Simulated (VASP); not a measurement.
# Sb (P6_3/mmc) in VASP: single point with PBEsol

Aim: the single point of Sb with PBEsol.

Everything below comes from runs of VASP 6.6.1. Logs are shortened: lines on timing, memory, paths and dates and some standing lists are left out, and cuts for length are marked.

## (1) The cell of the first run

It takes space group P6_3/mmc (No. 194, hexagonal). The conventional cell has a = 3.118 Å, b = 3.118 Å, c = 5.103 Å, α = 90.00°, β = 90.00°, γ = 120.00°. Within 4.1 Å of Sb (site symmetry -6m2) lie 12 Sb at 3.12 Å.

This isn't the form of Sb at room conditions, which is rhombohedral.

## (2) Single point, PBEsol

INCAR

```
ALGO = Normal
EDIFF = 1E-6
ENCUT = 500
GGA = PS
GGA_COMPAT = False
ISIF = 2
ISMEAR = -1
LASPH = True
LCHARG = False
LREAL = False
LWAVE = False
NBANDS = 12
NELM = 120
PREC = Accurate
SIGMA = 0.08
```

KPOINTS

```
k-points
0
Gamma
  14 14 8
```

POSCAR

```
Sb
1.0
    3.1175615617      0.0000000000      0.0000000000
   -1.5587807808      2.6998875103      0.0000000000
    0.0000000000      0.0000000000      5.1027659913
Sb
2
Direct
    0.3333333333      0.6666666667      0.2500000000
    0.6666666667      0.3333333333      0.7500000000
```

Potentials or basis: VASP PAW PBE potentials, release 64 (Sb).

The run is started by

```console
$ cat potpaw_PBE.64/Sb/POTCAR > POTCAR
$ mpirun -np 1 vasp_std > vasp.out
```

OUTCAR:

```text
EDIFF = 1E-6
   ENCUT = 500
   GGA = PS
   ISIF = 2
   ISMEAR = -1
   LASPH = True
   LREAL = False
   NELM = 120
   PREC = Accurate

 ion  position               nearest neighbor table
   1  0.333  0.667  0.250-   2 3.12   2 3.12   2 3.12   2 3.12   2 3.12   2 3.12
   2  0.667  0.333  0.750-   1 3.12   1 3.12   1 3.12   1 3.12   1 3.12   1 3.12

  LATTYP: Found a hexagonal cell.
 ALAT       =     3.1175615617
 C/A-ratio  =     1.6367811478

  Lattice vectors:

 A1 = (   3.1175615617,   0.0000000000,   0.0000000000)
 A2 = (  -1.5587807808,   2.6998875103,   0.0000000000)
 A3 = (   0.0000000000,   0.0000000000,   5.1027659913)

Analysis of symmetry for initial positions (statically):
=====================================================================
 Subroutine PRICEL returns:
 Original cell was already a primitive cell.

 Routine SETGRP: Setting up the symmetry group for a
 hexagonal supercell.

 Subroutine GETGRP returns: Found 24 space group operations
 (whereof 12 operations were pure point group operations)
 out of a pool of 24 trial point group operations.

The static configuration has the point symmetry D_3d.
 The point group associated with its full space group is D_6h.

Analysis of symmetry for dynamics (positions and initial velocities):
=====================================================================
 Subroutine PRICEL returns:
 Original cell was already a primitive cell.

 Routine SETGRP: Setting up the symmetry group for a
 hexagonal supercell.

 Subroutine GETGRP returns: Found 24 space group operations
 (whereof 12 operations were pure point group operations)
 out of a pool of 24 trial point group operations.

The dynamic configuration has the point symmetry D_3d.
 The point group associated with its full space group is D_6h.

 Subroutine INISYM returns: Found 24 space group operations
 (whereof 12 operations are pure point group operations),
 and found     1 'primitive' translations

----------------------------------------------------------------------------------------

                                     Primitive cell

  volume of cell :      42.9503

  direct lattice vectors                    reciprocal lattice vectors
     3.117561562  0.000000000  0.000000000     0.320763513  0.185192901  0.000000000
    -1.558780781  2.699887510  0.000000000     0.000000000  0.370385802  0.000000000
     0.000000000  0.000000000  5.102765991     0.000000000  0.000000000  0.195972146

  length of vectors
     3.117561562  3.117561562  5.102765991     0.370385802  0.370385802  0.195972146
[... 91 lines left out ...]
   PSTRESS=    0.0 pullay stress
   NELECT =      10.0000    total number of electrons
   NUPDOWN=      -1.0000    fix difference up-down
   EMIN   =  10.00;   EMAX   =-10.00  energy-range for DOS
   EFERMI =   0.00;   METHOD = LEGACY
   ISMEAR =    -1;   SIGMA  =   0.08  broadening in eV -4-tet -1-fermi 0-gaus
   EFERMI_NEDOS =   21; number of points for ismear=-14 and -15
   IALGO  =     38    algorithm
   IMIX   =      4    mixing-type and parameters
     AMIX     =   0.40;   BMIX     =  1.00
     AMIX_MAG =   1.60;   BMIX_MAG =  1.00
  volume/ion in A,a.u.               =      21.48       144.92
  Fermi-wavevector in a.u.,A,eV,Ry     =   1.007131  1.903202 13.800569  1.014313
  Thomas-Fermi vector in A             =   2.139917
   LORBIT       =      0    0 simple, 1 ext, 2 COOP (PROOUT), +10 PAW based schemes
   GGA     = PS    functional components
   LHFCALC =     F    Hartree Fock is set to
   AEXX    =    0.0000 exact exchange contribution
   IVDW    =     0    specifies the selected vdW correction
   LEPSILON=     F    determine dielectric tensor
   LRPA    =     F    only Hartree local field effects (RPA)
 non-spin polarized calculation
  energy-cutoff  :      500.00
  volume of cell :       42.95
 maximum number of plane-waves:      1108
 NGX is ok and might be reduce to    24

 number of electron      10.0000001 magnetization

 Free energy of the ion-electron system (eV)
  ---------------------------------------------------
  ext. energy  EPLUGINS =         0.00000000
  ---------------------------------------------------
  free energy    TOTEN  =        -8.17184737 eV

  energy without entropy =       -8.14485068  energy(sigma->0) =       -8.15834902

 E-fermi :  11.6806     XC(G=0): -11.3380

 val. band max:       11.6787914408   @ k =   0.1429   0.0714   0.0000
 cond. band min:      11.7165360877   @ k =   0.5000   0.0000   0.1250
 fundamental gap:      0.0377446468
 Fermi energy:        11.6805552718

 k-point     1 :       0.0000    0.0000    0.0000
  band No.  band energies     occupation
      1      -3.3066      2.00000
      2       1.8220      2.00000
      3       4.2117      2.00000
      4      16.4017      0.00000
      5      16.4017      0.00000
      6      18.4864      0.00000
      7      18.4864      0.00000
      8      18.8907      0.00000
      9      20.4678      0.00000
     10      20.8174      0.00000
     11      22.7995      0.00000
     12      22.7995      0.00000
[... 331 lines left out ...]
 k-point    24 :       0.3571    0.2857    0.0000
  band No.  band energies     occupation
      1       2.6902      2.00000
      2       3.3939      2.00000
      3       6.0927      2.00000
      4       8.9447      2.00000
      5       9.2525      2.00000
      6      10.0532      2.00000
      7      10.7733      1.99998
      8      10.9672      1.99973
      9      14.8555      0.00000
     10      23.7560      0.00000
     11      25.8880      0.00000
     12      26.0029      0.00000

 [... further k-points ...]

------------------------ aborting loop because EDIFF is reached ----------------------------------------

  FORCE on cell =-STRESS in cart. coord.  units (eV):
  Direction    XX          YY          ZZ          XY          YZ          ZX
  --------------------------------------------------------------------------------------
  -------------------------------------------------------------------------------------
  Total        5.7150371      5.7150371      5.7062693      0.0000000      0.0000000      0.0000000
  in kB      213.1882545    213.1882545    212.8611888      0.0000000      0.0000000      0.0000000
  external PRESSURE =     213.0792326 kB  Pullay stress =       0.0000000 kB

 VOLUME and BASIS-vectors are now :
 -----------------------------------------------------------------------------
  energy-cutoff  :      500.00
  volume of cell :       42.95
      direct lattice vectors                 reciprocal lattice vectors
     3.117561562  0.000000000  0.000000000     0.320763513  0.185192901  0.000000000
    -1.558780781  2.699887510  0.000000000     0.000000000  0.370385802  0.000000000
     0.000000000  0.000000000  5.102765991     0.000000000  0.000000000  0.195972146

 POSITION                                       TOTAL-FORCE (eV/Angst)
 -----------------------------------------------------------------------------------
     -0.00000      1.79993      1.27569        -0.000000     -0.000000      0.000000
      1.55878      0.89996      3.82707         0.000000      0.000000      0.000000
 -----------------------------------------------------------------------------------
    total drift:                               -0.000000      0.000000      0.000000

  FREE ENERGIE OF THE ION-ELECTRON SYSTEM (eV)
  ---------------------------------------------------
  free  energy   TOTEN  =        -8.1718473660 eV

  energy  without entropy=       -8.1448506803  energy(sigma->0) =       -8.15834902
```

OSZICAR:

```text
N       E                     dE             d eps       ncg     rms          rms(c)
DAV:   1     0.329207547757E+02    0.32921E+02   -0.35542E+03  2880   0.653E+02
DAV:   2    -0.664247931862E+01   -0.39563E+02   -0.38237E+02  3748   0.112E+02
DAV:   3    -0.817888652810E+01   -0.15364E+01   -0.15123E+01  3632   0.239E+01
DAV:   4    -0.818981474920E+01   -0.10928E-01   -0.10927E-01  3264   0.249E+00
DAV:   5    -0.818992812649E+01   -0.11338E-03   -0.11338E-03  3464   0.273E-01    0.363E+00
DAV:   6    -0.817869969042E+01    0.11228E-01   -0.82976E-04  3356   0.148E-01    0.215E+00
DAV:   7    -0.817185940692E+01    0.68403E-02   -0.20448E-03  3208   0.227E-01    0.262E-02
DAV:   8    -0.817184928482E+01    0.10122E-04   -0.44765E-05  3468   0.461E-02    0.118E-02
DAV:   9    -0.817184716502E+01    0.21198E-05   -0.18455E-06  3024   0.824E-03    0.229E-03
DAV:  10    -0.817184736602E+01   -0.20100E-06   -0.69745E-08  1800   0.175E-03
   1 F= -.81718474E+01 E0= -.81583490E+01  d E =-.269967E-01
```

Run time: 29 s. Hardware: 1 thread of Intel Xeon 8481C, shared host; peak memory 0.19 GiB.

What came out:

```
Free energy            : -8.1718 eV
Pressure               : 21.3 GPa
Band gap on the k mesh : zero (bands 5 and 6 overlap by 9.76 eV)
```

Caveat: the cell stands under pressure; the PAW data sets were made with another functional, which shifts forces and pressure a little; spin-orbit coupling is left out, which moves the levels of the heavy elements.

The gap in the log of VASP goes by the Fermi energy; the results here count the filled bands.